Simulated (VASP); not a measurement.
# HgTe (F-43m) in VASP: a series of runs, part 2 of 2

VASP 6.6.1.

### 3 Single point, PBE-based screened hybrid with 25 % exact exchange

This run uses another cell than the first one, of 33.22 Å³/atom.

POSCAR reads:

```
HgTe
1.0
    0.0000000000      3.2145000000      3.2145000000
    3.2145000000      0.0000000000      3.2145000000
    3.2145000000      3.2145000000      0.0000000000
Hg Te
1 1
Direct
    0.0000000000      0.0000000000      0.0000000000
    0.7500000000      0.7500000000      0.7500000000
```

INCAR.step1 reads:

```
SYSTEM = HgTe
PREC = Accurate
ENCUT = 520
EDIFF = 1E-5
ISMEAR = -1
SIGMA = 0.05
LREAL = .False.
LASPH = .True.
NELM = 100
ALGO = Normal
ISIF = 2
LWAVE = .True.
LCHARG = .False.
NBANDS = 16
GGA = PE
```

INCAR.step2 reads:

```
SYSTEM = HgTe
PREC = Accurate
ENCUT = 520
EDIFF = 1E-6
ISMEAR = -1
SIGMA = 0.05
LREAL = .False.
LASPH = .True.
NELM = 100
ALGO = Normal
ISIF = 2
LWAVE = .False.
LCHARG = .False.
GGA = PE
LHFCALC = .True.
AEXX = 0.25
HFSCREEN = 0.3
PRECFOCK = Normal
NBANDS = 16
ISTART = 1
```

KPOINTS reads:

```
regular mesh
0
Gamma
  4 4 4
  0 0 0
```

Potentials or basis: VASP PAW PBE potentials, release 64 (Hg, Te).

The run is started by

```console
$ cat potpaw_PBE.64/Hg/POTCAR potpaw_PBE.64/Te/POTCAR > POTCAR
$ cp INCAR.step1 INCAR
$ mpirun -np 1 vasp_std > vasp.out
$ cp INCAR.step2 INCAR
$ mpirun -np 1 vasp_std > vasp.out
```

OUTCAR:

```text
SYSTEM = HgTe
   PREC = Accurate
   ENCUT = 520
   EDIFF = 1E-6
   ISMEAR = -1
   LREAL = .False.
   LASPH = .True.
   NELM = 100
   ISIF = 2
   GGA = PE
   LHFCALC = .True.
   AEXX = 0.25
   HFSCREEN = 0.3
   PRECFOCK = Normal
   ISTART = 1

 ion  position               nearest neighbor table
   1  0.000  0.000  0.000-   2 2.78   2 2.78   2 2.78   2 2.78
   2  0.750  0.750  0.750-   1 2.78   1 2.78   1 2.78   1 2.78

  LATTYP: Found a face centered cubic cell.
 ALAT       =     6.4290000000

  Lattice vectors:

 A1 = (   0.0000000000,   3.2145000000,   3.2145000000)
 A2 = (   3.2145000000,   0.0000000000,   3.2145000000)
 A3 = (   3.2145000000,   3.2145000000,   0.0000000000)

Analysis of symmetry for initial positions (statically):
=====================================================================
 Subroutine PRICEL returns:
 Original cell was already a primitive cell.

 Routine SETGRP: Setting up the symmetry group for a
 face centered cubic supercell.

 Subroutine GETGRP returns: Found 24 space group operations
 (whereof 24 operations were pure point group operations)
 out of a pool of 48 trial point group operations.

The static configuration has the point symmetry T_d .

Analysis of symmetry for dynamics (positions and initial velocities):
=====================================================================
 Subroutine PRICEL returns:
 Original cell was already a primitive cell.

 Routine SETGRP: Setting up the symmetry group for a
 face centered cubic supercell.

 Subroutine GETGRP returns: Found 24 space group operations
 (whereof 24 operations were pure point group operations)
[... 105 lines left out ...]
     AMIX_MAG =   1.60;   BMIX_MAG =  1.00
  volume/ion in A,a.u.               =      33.22       224.15
  Fermi-wavevector in a.u.,A,eV,Ry     =   1.059357  2.001894 15.268958  1.122237
  Thomas-Fermi vector in A             =   2.194699
   LORBIT       =      0    0 simple, 1 ext, 2 COOP (PROOUT), +10 PAW based schemes
   GGA     = PE    functional components
   LHFCALC =     T    Hartree Fock is set to
   PRECFOCK=normal    Normal, Fast or Accurate (Low or Medium for compatibility)
   ENCUT4O =  -1.0   cutoff for four orbital integrals eV
   NKREDX  =     1    reduce k-point grid by
   NKREDY  =     1    reduce k-point grid by
   NKREDZ  =     1    reduce k-point grid by
   AEXX    =    0.2500 exact exchange contribution
   HFSCREEN=    0.3000 screening length (either q_TF or 0.3 A-1)
   HFSCREENC=   0.3000 screening length for correlation (either q_TF or 0.3 A-1)
   ENCUTFOCK=  -1.0 apply spherical cutoff to Coloumb kernel
   IVDW    =     0    specifies the selected vdW correction
   LEPSILON=     F    determine dielectric tensor
   LRPA    =     F    only Hartree local field effects (RPA)
 non-spin polarized calculation
  energy-cutoff  :      520.00
  volume of cell :       66.43
 maximum number of plane-waves:      1812
 NGX is ok and might be reduce to    36

 number of electron      18.0000000 magnetization

 Free energy of the ion-electron system (eV)
  ---------------------------------------------------
  ext. energy  EPLUGINS =         0.00000000
  ---------------------------------------------------
  free energy    TOTEN  =        -4.43630590 eV

  energy without entropy =       -4.43322501  energy(sigma->0) =       -4.43476545

 E-fermi :   2.9465     XC(G=0):  -7.4819

 val. band max:        2.9108634664   @ k =   0.0000   0.0000   0.0000
 cond. band min:       4.1302607766   @ k =   0.5000   0.0000   0.0000
 fundamental gap:      1.2193973102
 Fermi energy:         2.9465300545

 k-point     1 :       0.0000    0.0000    0.0000
  band No.  band energies     occupation
      1     -10.1234      2.00000
      2      -5.5451      2.00000
      3      -5.5451      2.00000
      4      -5.5451      2.00000
      5      -4.9920      2.00000
      6      -4.9920      2.00000
[... 129 lines left out ...]
      3      -5.2665      2.00000
      4      -5.0479      2.00000
      5      -5.0184      2.00000
      6      -4.2632      2.00000
[... 8 lines left out ...]
     15      14.8759      0.00000
     16      14.9136      0.00000

------------------------ aborting loop because EDIFF is reached ----------------------------------------

  FORCE on cell =-STRESS in cart. coord.  units (eV):
  Direction    XX          YY          ZZ          XY          YZ          ZX
  --------------------------------------------------------------------------------------
  -------------------------------------------------------------------------------------
  Total        1.4921191      1.4921191      1.4921191      0.0000000     -0.0000000     -0.0000000
  in kB       35.9868464     35.9868464     35.9868464      0.0000000     -0.0000000     -0.0000000
  external PRESSURE =      35.9868464 kB  Pullay stress =       0.0000000 kB

 VOLUME and BASIS-vectors are now :
 -----------------------------------------------------------------------------
  energy-cutoff  :      520.00
  volume of cell :       66.43
      direct lattice vectors                 reciprocal lattice vectors
     0.000000000  3.214500000  3.214500000    -0.155545186  0.155545186  0.155545186
     3.214500000  0.000000000  3.214500000     0.155545186 -0.155545186  0.155545186
     3.214500000  3.214500000  0.000000000     0.155545186  0.155545186 -0.155545186

 POSITION                                       TOTAL-FORCE (eV/Angst)
 -----------------------------------------------------------------------------------
      0.00000      0.00000      0.00000        -0.000000     -0.000000     -0.000000
      4.82175      4.82175      4.82175         0.000000      0.000000      0.000000
 -----------------------------------------------------------------------------------
    total drift:                                0.000048      0.000041      0.000045

  FREE ENERGIE OF THE ION-ELECTRON SYSTEM (eV)
  ---------------------------------------------------
  free  energy   TOTEN  =        -4.4363058965 eV

  energy  without entropy=       -4.4332250059  energy(sigma->0) =       -4.43476545
```

Wall time 9.4 min (1 thread of Intel Xeon Platinum 8488C (Sapphire Rapids), shared host); peak memory 0.32 GiB.

What came out:

| Quantity | Value |
| --- | --- |
| Free energy | -4.4363 eV |
| Pressure | 3.6 GPa |
| Band gap on the k mesh | zero (filled and empty bands touch) |

Caveat: the k points lie up to 0.42 Å⁻¹ apart; the PAW data sets were made with another functional, which shifts forces and pressure a little; spin-orbit coupling is left out, which moves the levels of the heavy elements.

### 4 Single point, HSE06

This run uses another cell than the first one, of 35.21 Å³/atom.

POSCAR reads:

```
HgTe
1.0
    0.0000000000      3.2775454177      3.2775454177
    3.2775454177      0.0000000000      3.2775454177
    3.2775454177      3.2775454177      0.0000000000
Hg Te
1 1
Direct
    0.0000000000      0.0000000000      0.0000000000
    0.7500000000      0.7500000000      0.7500000000
```

INCAR.step1 reads:

```
SYSTEM = HgTe
  PREC = Accurate
  ENCUT = 520
  EDIFF = 1E-5
  ISMEAR = -1
  SIGMA = 0.05
  LREAL = .FALSE.
  LASPH = .TRUE.
  NELM = 80
  ALGO = Normal
  ISIF = 2
  LWAVE = .TRUE.
  LCHARG = .FALSE.
  GGA = PE
  NBANDS = 16
```

INCAR.step2 reads:

```
SYSTEM = HgTe
  PREC = Accurate
  ENCUT = 520
  EDIFF = 1E-6
  ISMEAR = -1
  SIGMA = 0.05
  LREAL = .FALSE.
  LASPH = .TRUE.
  NELM = 80
  ALGO = Normal
  ISIF = 2
  LWAVE = .FALSE.
  LCHARG = .FALSE.
  GGA = PE
  LHFCALC = .TRUE.
  HFSCREEN = 0.2079
  PRECFOCK = Normal
  ISTART = 1
  NBANDS = 16
```

KPOINTS reads:

```
regular mesh
0
G
  4 4 4
  0 0 0
```

Potentials or basis: VASP PAW PBE potentials, release 64 (Hg, Te).

The run is started by

```console
$ cat potpaw_PBE.64/Hg/POTCAR potpaw_PBE.64/Te/POTCAR > POTCAR
$ cp INCAR.step1 INCAR
$ mpirun -np 1 vasp_std > vasp.out
$ cp INCAR.step2 INCAR
$ mpirun -np 1 vasp_std > vasp.out
```

OUTCAR:

```text
SYSTEM = HgTe
   PREC = Accurate
   ENCUT = 520
   EDIFF = 1E-6
   ISMEAR = -1
   LREAL = .FALSE.
   LASPH = .TRUE.
   NELM = 80
   ISIF = 2
   GGA = PE
   LHFCALC = .TRUE.
   HFSCREEN = 0.2079
   PRECFOCK = Normal
   ISTART = 1

 ion  position               nearest neighbor table
   1  0.000  0.000  0.000-   2 2.84   2 2.84   2 2.84   2 2.84
   2  0.750  0.750  0.750-   1 2.84   1 2.84   1 2.84   1 2.84

  LATTYP: Found a face centered cubic cell.
 ALAT       =     6.5550908354

  Lattice vectors:

 A1 = (   0.0000000000,   3.2775454177,   3.2775454177)
 A2 = (   3.2775454177,   0.0000000000,   3.2775454177)
 A3 = (   3.2775454177,   3.2775454177,   0.0000000000)

Analysis of symmetry for initial positions (statically):
=====================================================================
 Subroutine PRICEL returns:
 Original cell was already a primitive cell.

 Routine SETGRP: Setting up the symmetry group for a
 face centered cubic supercell.

 Subroutine GETGRP returns: Found 24 space group operations
 (whereof 24 operations were pure point group operations)
 out of a pool of 48 trial point group operations.

The static configuration has the point symmetry T_d .

Analysis of symmetry for dynamics (positions and initial velocities):
=====================================================================
 Subroutine PRICEL returns:
 Original cell was already a primitive cell.

 Routine SETGRP: Setting up the symmetry group for a
 face centered cubic supercell.

 Subroutine GETGRP returns: Found 24 space group operations
 (whereof 24 operations were pure point group operations)
 out of a pool of 48 trial point group operations.

The dynamic configuration has the point symmetry T_d .

 Subroutine INISYM returns: Found 24 space group operations
 (whereof 24 operations are pure point group operations),
 and found     1 'primitive' translations
[... 101 lines left out ...]
  Thomas-Fermi vector in A             =   2.173489
   LORBIT       =      0    0 simple, 1 ext, 2 COOP (PROOUT), +10 PAW based schemes
   GGA     = PE    functional components
   LHFCALC =     T    Hartree Fock is set to
   PRECFOCK=normal    Normal, Fast or Accurate (Low or Medium for compatibility)
   ENCUT4O =  -1.0   cutoff for four orbital integrals eV
   NKREDX  =     1    reduce k-point grid by
   NKREDY  =     1    reduce k-point grid by
   NKREDZ  =     1    reduce k-point grid by
   AEXX    =    0.2500 exact exchange contribution
   HFSCREEN=    0.2079 screening length (either q_TF or 0.3 A-1)
   HFSCREENC=   0.2079 screening length for correlation (either q_TF or 0.3 A-1)
   ENCUTFOCK=  -1.0 apply spherical cutoff to Coloumb kernel
   IVDW    =     0    specifies the selected vdW correction
   LEPSILON=     F    determine dielectric tensor
   LRPA    =     F    only Hartree local field effects (RPA)
 non-spin polarized calculation
  energy-cutoff  :      520.00
  volume of cell :       70.42
 maximum number of plane-waves:      1924
 NGX is ok and might be reduce to    36

 number of electron      18.0000002 magnetization

 Free energy of the ion-electron system (eV)
  ---------------------------------------------------
  ext. energy  EPLUGINS =         0.00000000
  ---------------------------------------------------
  free energy    TOTEN  =        -4.66866204 eV

  energy without entropy =       -4.66563256  energy(sigma->0) =       -4.66714730

 E-fermi :   2.2554     XC(G=0):  -7.1364

 val. band max:        2.2203706970   @ k =   0.0000   0.0000   0.0000
 cond. band min:       3.5742321297   @ k =   0.5000   0.0000   0.0000
 fundamental gap:      1.3538614327
 Fermi energy:         2.2554060031

 k-point     1 :       0.0000    0.0000    0.0000
  band No.  band energies     occupation
      1     -10.4923      2.00000
      2      -6.0075      2.00000
      3      -6.0075      2.00000
      4      -6.0075      2.00000
      5      -5.5237      2.00000
      6      -5.5237      2.00000
[... 129 lines left out ...]
      3      -5.7668      2.00000
      4      -5.5725      2.00000
      5      -5.5415      2.00000
      6      -4.8987      2.00000
[... 8 lines left out ...]
     15      14.1806      0.00000
     16      14.2517      0.00000

------------------------ aborting loop because EDIFF is reached ----------------------------------------

  FORCE on cell =-STRESS in cart. coord.  units (eV):
  Direction    XX          YY          ZZ          XY          YZ          ZX
  --------------------------------------------------------------------------------------
  -------------------------------------------------------------------------------------
  Total        0.2267377      0.2267377      0.2267377     -0.0000000      0.0000000     -0.0000000
  in kB        5.1589116      5.1589116      5.1589116     -0.0000000      0.0000000     -0.0000000
  external PRESSURE =       5.1589116 kB  Pullay stress =       0.0000000 kB

 VOLUME and BASIS-vectors are now :
 -----------------------------------------------------------------------------
  energy-cutoff  :      520.00
  volume of cell :       70.42
      direct lattice vectors                 reciprocal lattice vectors
     0.000000000  3.277545418  3.277545418    -0.152553187  0.152553187  0.152553187
     3.277545418  0.000000000  3.277545418     0.152553187 -0.152553187  0.152553187
     3.277545418  3.277545418  0.000000000     0.152553187  0.152553187 -0.152553187

 POSITION                                       TOTAL-FORCE (eV/Angst)
 -----------------------------------------------------------------------------------
      0.00000      0.00000      0.00000         0.000000      0.000000      0.000000
      4.91632      4.91632      4.91632        -0.000000     -0.000000     -0.000000
 -----------------------------------------------------------------------------------
    total drift:                                0.000045      0.000037      0.000034

  FREE ENERGIE OF THE ION-ELECTRON SYSTEM (eV)
  ---------------------------------------------------
  free  energy   TOTEN  =        -4.6686620432 eV

  energy  without entropy=       -4.6656325635  energy(sigma->0) =       -4.66714730
```

It took 10 min on 1 thread of Intel Xeon Platinum 8259CL at 2.50GHz (Skylake/Cascade Lake), shared host; peak memory 0.32 GiB.

Results:

```
Free energy            : -4.6687 eV
Pressure               : 0.5 GPa
Band gap on the k mesh : zero (filled and empty bands touch)
```

Caveat: the k points lie up to 0.42 Å⁻¹ apart; the PAW data sets were made with another functional, which shifts forces and pressure a little; spin-orbit coupling is left out, which moves the levels of the heavy elements.

### 5 Overview

```tsv
level	cell	screening parameter	gap on the mesh (eV)	pressure (GPa)
PBE-based screened hybrid with 25 % exact exchange	a = 4.515 Å, angles 60.0°, 2 atoms	0.3 1/Å	none	4.8
PBE-based screened hybrid with 25 % exact exchange	a = 4.546 Å, angles 60.0°, 2 atoms	0.3 1/Å	none	3.6
HSE06	a = 4.635 Å, angles 60.0°, 2 atoms	0.2079 1/Å	none	0.5
```

Alike in all rows: task single point; potentials or basis VASP PAW PBE potentials, release 64 (Hg, Te); no spin polarisation; k mesh 4 × 4 × 4; cutoff (eV) 520; smearing fermi-dirac 0.05 eV.

Caveats: all runs use coarse meshes; the PAW data sets were made with another functional, which shifts forces and pressure a little; spin-orbit coupling is left out, which moves the levels of the heavy elements.

Total energies depend on the potentials used, so only differences within one code and one set of settings carry meaning.

The gap in the log of VASP goes by the Fermi energy; the results here count the filled bands.